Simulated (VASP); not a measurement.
# Cu (Fm-3m) in VASP: a series of runs

Aim: see how the results for Cu move with the level of theory and the settings. Levels: r2SCAN+D4, PBE, PBE+D3(BJ). Tasks: single point.

Everything below comes from runs of VASP 6.6.1. Logs are shortened: lines on timing, memory, paths and dates and some standing lists are left out, and cuts for length are marked.

### 1 The cell of the first run

The structure is cubic, space group Fm-3m (No. 225). The conventional cell has a = 3.686 Å, b = 3.686 Å, c = 3.686 Å, α = 90.00°, β = 90.00°, γ = 90.00°. Within 3.4 Å of Cu (site symmetry m-3m) lie 12 Cu at 2.61 Å.

### 2 Single point, r2SCAN+D4

The input, POSCAR:

```
Cu
1.0
    0.0000000000      1.8429501765      1.8429501765
    1.8429501765      0.0000000000      1.8429501765
    1.8429501765      1.8429501765      0.0000000000
Cu
1
Direct
    0.0000000000      0.0000000000      0.0000000000
```

The input, INCAR.step1:

```
SYSTEM = Cu
ALGO = Normal
EDIFF = 1E-5
ENCUT = 900
GGA = PE
GGA_COMPAT = .FALSE.
ISMEAR = -1
LASPH = .TRUE.
LCHARG = .FALSE.
LREAL = .FALSE.
LWAVE = .TRUE.
NBANDS = 16
NELM = 120
PREC = Accurate
SIGMA = 0.05
```

The input, INCAR.step2:

```
SYSTEM = Cu
ALGO = Normal
EDIFF = 1E-6
ENCUT = 900
GGA_COMPAT = .FALSE.
ISIF = 2
ISMEAR = -1
ISTART = 1
IVDW = 13
LASPH = .TRUE.
LCHARG = .TRUE.
LELF = .TRUE.
LMIXTAU = .TRUE.
LREAL = .FALSE.
LVHAR = .TRUE.
LWAVE = .FALSE.
METAGGA = R2SCAN
NBANDS = 16
NELM = 120
PREC = Accurate
SIGMA = 0.05
VDW_A1 = 0.51559235
VDW_A2 = 5.77342911
VDW_S6 = 1.0
VDW_S8 = 0.6018749
```

The input, KPOINTS:

```
k-points
0
G
  13 13 13
  0 0 0
```

Potentials or basis: VASP PAW PBE potentials, release 64 (Cu_sv_GW).

Launch:

```
> cat potpaw_PBE.64/Cu_sv_GW/POTCAR > POTCAR
> cp INCAR.step1 INCAR
> mpirun -np 1 vasp_std > vasp.out
> cp INCAR.step2 INCAR
> mpirun -np 1 vasp_std > vasp.out
```

OUTCAR:

```text
SYSTEM = Cu
   EDIFF = 1E-6
   ENCUT = 900
   ISIF = 2
   ISMEAR = -1
   ISTART = 1
   IVDW = 13
   LASPH = .TRUE.
   LREAL = .FALSE.
   METAGGA = R2SCAN
   NELM = 120
   PREC = Accurate

 ion  position               nearest neighbor table
   1  0.000  0.000  0.000-

  LATTYP: Found a face centered cubic cell.
 ALAT       =     3.6859003530

  Lattice vectors:

 A1 = (   0.0000000000,   1.8429501765,   1.8429501765)
 A2 = (   1.8429501765,   0.0000000000,   1.8429501765)
 A3 = (   1.8429501765,   1.8429501765,   0.0000000000)

Analysis of symmetry for initial positions (statically):
=====================================================================
 Subroutine PRICEL returns:
 Original cell was already a primitive cell.

 Routine SETGRP: Setting up the symmetry group for a
 face centered cubic supercell.

 Subroutine GETGRP returns: Found 48 space group operations
 (whereof 48 operations were pure point group operations)
 out of a pool of 48 trial point group operations.

The static configuration has the point symmetry O_h .

Analysis of symmetry for dynamics (positions and initial velocities):
=====================================================================
 Subroutine PRICEL returns:
 Original cell was already a primitive cell.

 Routine SETGRP: Setting up the symmetry group for a
 face centered cubic supercell.

 Subroutine GETGRP returns: Found 48 space group operations
 (whereof 48 operations were pure point group operations)
 out of a pool of 48 trial point group operations.

The dynamic configuration has the point symmetry O_h .

 Subroutine INISYM returns: Found 48 space group operations
 (whereof 48 operations are pure point group operations),
 and found     1 'primitive' translations

----------------------------------------------------------------------------------------

                                     Primitive cell

  volume of cell :      12.5190

  direct lattice vectors                    reciprocal lattice vectors
     0.000000000  1.842950177  1.842950177    -0.271304133  0.271304133  0.271304133
     1.842950177  0.000000000  1.842950177     0.271304133 -0.271304133  0.271304133
     1.842950177  1.842950177  0.000000000     0.271304133  0.271304133 -0.271304133

  length of vectors
     2.606325134  2.606325134  2.606325134     0.469912543  0.469912543  0.469912543

  position of ions in fractional coordinates (direct lattice)
     0.000000000  0.000000000  0.000000000

  ion indices of the primitive-cell ions
   primitive index   ion index
                 1           1

----------------------------------------------------------------------------------------

 KPOINTS: k-points

Automatic generation of k-mesh.
 Grid dimensions read from file:
 generate k-points for:   13   13   13

 Generating k-lattice:

  Cartesian coordinates                     Fractional coordinates (reciprocal lattice)
    -0.020869549  0.020869549  0.020869549     0.076923077  0.000000000  0.000000000
     0.020869549 -0.020869549  0.020869549     0.000000000  0.076923077  0.000000000
     0.020869549  0.020869549 -0.020869549     0.000000000  0.000000000  0.076923077

  Length of vectors
     0.036147119  0.036147119  0.036147119

  Shift w.r.t. Gamma in fractional coordinates (k-lattice)
     0.000000000  0.000000000  0.000000000

 Subroutine IBZKPT returns following result:
 ===========================================

 Found     84 irreducible k-points:

 Following reciprocal coordinates:
            Coordinates               Weight
  0.000000  0.000000  0.000000      1.000000
  0.076923  0.000000  0.000000      8.000000
  0.153846  0.000000  0.000000      8.000000
  0.230769  0.000000  0.000000      8.000000
  0.307692  0.000000  0.000000      8.000000
  0.384615  0.000000  0.000000      8.000000
[... 16 lines left out ...]
  0.384615  0.153846  0.000000     24.000000
  0.461538  0.153846  0.000000     24.000000
 [... further k-points ...]
   k-points           NKPTS =     84   k-points in BZ     NKDIM =     84   number of bands    NBANDS=     16
   number of dos      NEDOS =    301   number of ions     NIONS =      1
   total plane-waves  NPLWV =  21952
   dimension x,y,z NGX =    28 NGY =   28 NGZ =   28
   dimension x,y,z NGXF=    56 NGYF=   56 NGZF=   56
   ions per type =               1
   NGX,Y,Z   is equivalent  to a cutoff of  17.86, 17.86, 17.86 a.u.
   NGXF,Y,Z  is equivalent  to a cutoff of  35.72, 35.72, 35.72 a.u.
 SYSTEM =  Cu
   PREC   = accura    normal or accurate (medium, high low for compatibility)
   ISTART =      1    job   : 0-new  1-cont  2-samecut
   ICHARG =      0    charge: 1-file 2-atom 10-const
   ISPIN  =      1    spin polarized calculation?
   LNONCOLLINEAR =      F non collinear calculations
   LSORBIT =      F    spin-orbit coupling
   LASPH  =      T    aspherical Exc in radial PAW
   ENCUT  =  900.0 eV  66.15 Ry    8.13 a.u.   6.38  6.38  6.38*2*pi/ulx,y,z
   NELM   =    120;   NELMIN=  2; NELMDL=  0     # of ELM steps
   EDIFF  = 0.1E-05   stopping-criterion for ELM
   LREAL  =      F    real-space projection
   EDIFFG = 0.1E-04   stopping-criterion for IOM
   NSW    =      0    number of steps for IOM
   IBRION =     -1    ionic relax: 0-MD 1-quasi-New 2-CG
   NFREE  =      0    steps in history (QN), initial steepest desc. (CG)
   ISIF   =      2    stress and relaxation
   ISYM   =      2    0-nonsym 1-usesym 2-fastsym
   POTIM  = 0.5000    time-step for ionic-motion
   TEBEG  =    0.0;   TEEND  =   0.0 temperature during run
   PSTRESS=    0.0 pullay stress
   NELECT =      19.0000    total number of electrons
   NUPDOWN=      -1.0000    fix difference up-down
   EMIN   =  10.00;   EMAX   =-10.00  energy-range for DOS
   EFERMI =   0.00;   METHOD = LEGACY
   ISMEAR =    -1;   SIGMA  =   0.05  broadening in eV -4-tet -1-fermi 0-gaus
   EFERMI_NEDOS =   21; number of points for ismear=-14 and -15
   IALGO  =     38    algorithm
   IMIX   =      4    mixing-type and parameters
     AMIX     =   0.40;   BMIX     =  1.00
     AMIX_MAG =   1.60;   BMIX_MAG =  1.00
  volume/ion in A,a.u.               =      12.52        84.48
  Fermi-wavevector in a.u.,A,eV,Ry     =   1.881348  3.555232 48.157410  3.539470
  Thomas-Fermi vector in A             =   2.924748
   LORBIT       =      0    0 simple, 1 ext, 2 COOP (PROOUT), +10 PAW based schemes
   METAGGA = R2SCAN    functional components
   LHFCALC =     F    Hartree Fock is set to
   AEXX    =    0.0000 exact exchange contribution
   IVDW    =    13    specifies the selected vdW correction
   LEPSILON=     F    determine dielectric tensor
   LRPA    =     F    only Hartree local field effects (RPA)
 non-spin polarized calculation
  energy-cutoff  :      900.00
  volume of cell :       12.52
 maximum number of plane-waves:       781
 NGX is ok and might be reduce to    28

 number of electron      19.0000003 magnetization

 Free energy of the ion-electron system (eV)
  ---------------------------------------------------
  ext. energy  EPLUGINS =         0.00000000
  ---------------------------------------------------
  free energy    TOTEN  =       -10.86142740 eV

  energy without entropy =      -10.85867624  energy(sigma->0) =      -10.86005182

 E-fermi :   6.8461     XC(G=0): -14.0365

 val. band max:        6.6511187873   @ k =   0.4615   0.2308   0.0000
 cond. band min:       6.8647991031   @ k =   0.4615   0.3077   0.0000
 fundamental gap:      0.2136803159
 Fermi energy:         6.8460641288

 k-point     1 :       0.0000    0.0000    0.0000
  band No.  band energies     occupation
      1    -109.6246      2.00000
      2     -65.4116      2.00000
      3     -65.4116      2.00000
      4     -65.4115      2.00000
      5      -2.5595      2.00000
      6       3.7547      2.00000
[... 8 lines left out ...]
     15      34.4764      0.00000
     16      34.4764      0.00000

 k-point     2 :       0.0769    0.0000    0.0000
  band No.  band energies     occupation
      1    -109.6240      2.00000
      2     -65.4165      2.00000
      3     -65.4123      2.00000
      4     -65.4123      2.00000
      5      -2.3457      2.00000
      6       3.7119      2.00000
[... 8 lines left out ...]
     15      35.4564      0.00000
     16      35.4564      0.00000

 k-point     3 :       0.1538    0.0000    0.0000
  band No.  band energies     occupation
      1    -109.6224      2.00000
      2     -65.4305      2.00000
      3     -65.4144      2.00000
      4     -65.4144      2.00000
      5      -1.7181      2.00000
      6       3.6069      2.00000
[... 8 lines left out ...]
     15      36.5669      0.00000
     16      37.0360      0.00000

 k-point     4 :       0.2308    0.0000    0.0000
  band No.  band energies     occupation
      1    -109.6200      2.00000
      2     -65.4500      2.00000
      3     -65.4174      2.00000
      4     -65.4174      2.00000
      5      -0.7303      2.00000
      6       3.5148      2.00000
[... 8 lines left out ...]
     15      35.8180      0.00000
     16      35.8180      0.00000
[... 324 lines left out ...]
 k-point    22 :       0.3077    0.1538    0.0000
  band No.  band energies     occupation
      1    -109.6176      2.00000
      2     -65.4594      2.00000
      3     -65.4258      2.00000
      4     -65.4252      2.00000
      5       0.3034      2.00000
      6       3.2154      2.00000
[... 8 lines left out ...]
     15      33.3119      0.00000
     16      38.6097      0.00000

 k-point    23 :       0.3846    0.1538    0.0000
  band No.  band energies     occupation
      1    -109.6155      2.00000
      2     -65.4758      2.00000
      3     -65.4297      2.00000
      4     -65.4284      2.00000
      5       1.3705      2.00000
      6       3.2491      2.00000
[... 8 lines left out ...]
     15      36.1950      0.00000
     16      37.9023      0.00000

 k-point    24 :       0.4615    0.1538    0.0000
  band No.  band energies     occupation
      1    -109.6138      2.00000
      2     -65.4877      2.00000
      3     -65.4340      2.00000
      4     -65.4294      2.00000
      5       2.0119      2.00000
      6       3.3991      2.00000
[... 8 lines left out ...]
     15      36.9820      0.00000
     16      37.1859      0.00000

 [... further k-points ...]

------------------------ aborting loop because EDIFF is reached ----------------------------------------

  DFT-D4 for vdW energy calculation

  Edisp (eV):   -0.18426

  FORCE on cell =-STRESS in cart. coord.  units (eV):
  Direction    XX          YY          ZZ          XY          YZ          ZX
  --------------------------------------------------------------------------------------
  -------------------------------------------------------------------------------------
  Total      -1.06878    -1.06878    -1.06878     0.00000    -0.00000     0.00000
  in kB    -136.78209  -136.78209  -136.78209     0.00000    -0.00000     0.00000
  external pressure =     -136.78 kB  Pullay stress =        0.00 kB

 VOLUME and BASIS-vectors are now :
 -----------------------------------------------------------------------------
  energy-cutoff  :      900.00
  volume of cell :       12.52
      direct lattice vectors                 reciprocal lattice vectors
     0.000000000  1.842950177  1.842950177    -0.271304133  0.271304133  0.271304133
     1.842950177  0.000000000  1.842950177     0.271304133 -0.271304133  0.271304133
     1.842950177  1.842950177  0.000000000     0.271304133  0.271304133 -0.271304133

 POSITION                                       TOTAL-FORCE (eV/Angst)
 -----------------------------------------------------------------------------------
      0.00000      0.00000      0.00000         0.000000     -0.000000     -0.000000
 -----------------------------------------------------------------------------------
    total drift:                               -0.000000     -0.000000     -0.000000

  FREE ENERGIE OF THE ION-ELECTRON SYSTEM (eV)
  ---------------------------------------------------
  free  energy   TOTEN  =       -11.0456855503 eV

  energy  without entropy=      -11.0429343956  energy(sigma->0) =      -11.04430997
```

Wall time 5.4 min (1 thread of AMD EPYC 7R43 (Zen 3), shared host); peak memory 0.18 GiB.

What came out:

```yaml
Free_energy: -11.0457 eV
Pressure: -13.7 GPa
Band_gap_on_the_k_mesh: zero (an odd number of electrons rules out a gap without spin polarisation)
Dispersion_energy_per_atom: -0.184 eV
```

Levels at points of the mesh, in eV from the Fermi level:
```csv
k point,band 8,band 9,band 10,band 11,band 12,band 13
"(0.00, 0.00, 0.00)",-3.09,-2.35,-2.35,22.75,25.25,25.25
```

Caveat: the cell stands under tension; the PAW data sets were made with another functional, which shifts forces and pressure a little.

### 3 Single point, PBE

This run uses another cell than the first one, of 11.81 Å³/atom.

The input, INCAR:

```
ALGO     = Normal         # electronic algorithm
EDIFF    = 1E-6           # SCF threshold, eV
ENCUT    = 600            # plane-wave cutoff, eV
GGA      = PE             # functional
GGA_COMPAT= False        
ISIF     = 2              # what is computed and relaxed
ISMEAR   = -1             # smearing method
LASPH    = True           # aspherical terms in the spheres
LCHARG   = False          # write CHGCAR
LREAL    = False          # projectors in reciprocal space
LWAVE    = False          # write WAVECAR
NBANDS   = 12             # bands
NELM     = 120            # most SCF steps
PREC     = Accurate       # precision mode
SIGMA    = 0.06           # smearing width, eV
```

The input, KPOINTS:

```
k-points
0
Gamma
  6 6 6
```

The input, POSCAR:

```
Cu
1.0
    0.0000000000      1.8075000000      1.8075000000
    1.8075000000      0.0000000000      1.8075000000
    1.8075000000      1.8075000000      0.0000000000
Cu
1
Direct
    0.0000000000      0.0000000000      0.0000000000
```

Potentials or basis: VASP PAW PBE potentials, release 64 (Cu).

Launch:

```
> cat potpaw_PBE.64/Cu/POTCAR > POTCAR
> mpirun -np 1 vasp_std > vasp.out
```

OUTCAR:

```text
EDIFF = 1E-6
   ENCUT = 600
   GGA = PE
   ISIF = 2
   ISMEAR = -1
   LASPH = True
   LREAL = False
   NELM = 120
   PREC = Accurate

 ion  position               nearest neighbor table
   1  0.000  0.000  0.000-

  LATTYP: Found a face centered cubic cell.
 ALAT       =     3.6150000000

  Lattice vectors:

 A1 = (   0.0000000000,   1.8075000000,   1.8075000000)
 A2 = (   1.8075000000,   0.0000000000,   1.8075000000)
 A3 = (   1.8075000000,   1.8075000000,   0.0000000000)

Analysis of symmetry for initial positions (statically):
=====================================================================
 Subroutine PRICEL returns:
 Original cell was already a primitive cell.

 Routine SETGRP: Setting up the symmetry group for a
 face centered cubic supercell.

 Subroutine GETGRP returns: Found 48 space group operations
 (whereof 48 operations were pure point group operations)
 out of a pool of 48 trial point group operations.

The static configuration has the point symmetry O_h .

Analysis of symmetry for dynamics (positions and initial velocities):
[... 158 lines left out ...]
      3       4.5558      2.00000
      4       4.5558      2.00000
      5       5.3776      2.00000
      6       5.3776      2.00000
      7      30.1806      0.00000
      8      32.8238      0.00000
      9      32.8238      0.00000
     10      32.8238      0.00000
     11      35.3154      0.00000
     12      35.3154      0.00000
[... 211 lines left out ...]
 k-point    16 :      -0.3333    0.5000    0.1667
  band No.  band energies     occupation
      1       3.2157      2.00000
      2       3.5498      2.00000
      3       4.7558      2.00000
      4       5.5265      2.00000
      5       6.0893      2.00000
      6      11.6152      0.00000
      7      15.2428      0.00000
      8      16.2752      0.00000
      9      17.5970      0.00000
     10      31.2220      0.00000
     11      33.7483      0.00000
     12      40.9982      0.00000

------------------------ aborting loop because EDIFF is reached ----------------------------------------

  FORCE on cell =-STRESS in cart. coord.  units (eV):
  Direction    XX          YY          ZZ          XY          YZ          ZX
  --------------------------------------------------------------------------------------
  -------------------------------------------------------------------------------------
  Total        0.2581466      0.2581466      0.2581466      0.0000000     -0.0000000      0.0000000
  in kB       35.0196736     35.0196736     35.0196736      0.0000000     -0.0000000      0.0000000
  external PRESSURE =      35.0196736 kB  Pullay stress =       0.0000000 kB

 VOLUME and BASIS-vectors are now :
 -----------------------------------------------------------------------------
  energy-cutoff  :      600.00
  volume of cell :       11.81
      direct lattice vectors                 reciprocal lattice vectors
     0.000000000  1.807500000  1.807500000    -0.276625173  0.276625173  0.276625173
     1.807500000  0.000000000  1.807500000     0.276625173 -0.276625173  0.276625173
     1.807500000  1.807500000  0.000000000     0.276625173  0.276625173 -0.276625173

 POSITION                                       TOTAL-FORCE (eV/Angst)
 -----------------------------------------------------------------------------------
      0.00000      0.00000      0.00000        -0.000000     -0.000000      0.000000
 -----------------------------------------------------------------------------------
    total drift:                                0.000000      0.000000      0.000000

  FREE ENERGIE OF THE ION-ELECTRON SYSTEM (eV)
  ---------------------------------------------------
  free  energy   TOTEN  =        -3.6686507566 eV

  energy  without entropy=       -3.6593930104  energy(sigma->0) =       -3.66402188
```

Run time: 3.6 s. Hardware: 1 thread of Intel Xeon 8259CL, shared host; peak memory 0.12 GiB.

Results:

* Free energy: -3.6687 eV
* Pressure: 3.5 GPa
* Band gap on the k mesh: zero (an odd number of electrons rules out a gap without spin polarisation)

Levels at points of the mesh, in eV from the Fermi level:
```
           k point  band 3  band 4  band 5  band 6  band 7  band 8  band 9  band 10
(0.00, 0.00, 0.00)   -2.98   -2.98   -2.16   -2.16   22.64   25.29   25.29    25.29
(0.50, 0.00, 0.00)   -3.01   -1.59   -1.59   -0.95    3.80   21.14   22.12    22.12
(0.50, 0.50, 0.00)   -1.61   -1.45   -1.45    1.55    7.16   13.13   13.13    17.62
```

Caveat: the k points lie up to 0.50 Å⁻¹ apart, too coarse for converged energies and pressures of a metal.

(Part 1 of 2 ends here.)

The gap in the log of VASP goes by the Fermi energy; the results here count the filled bands.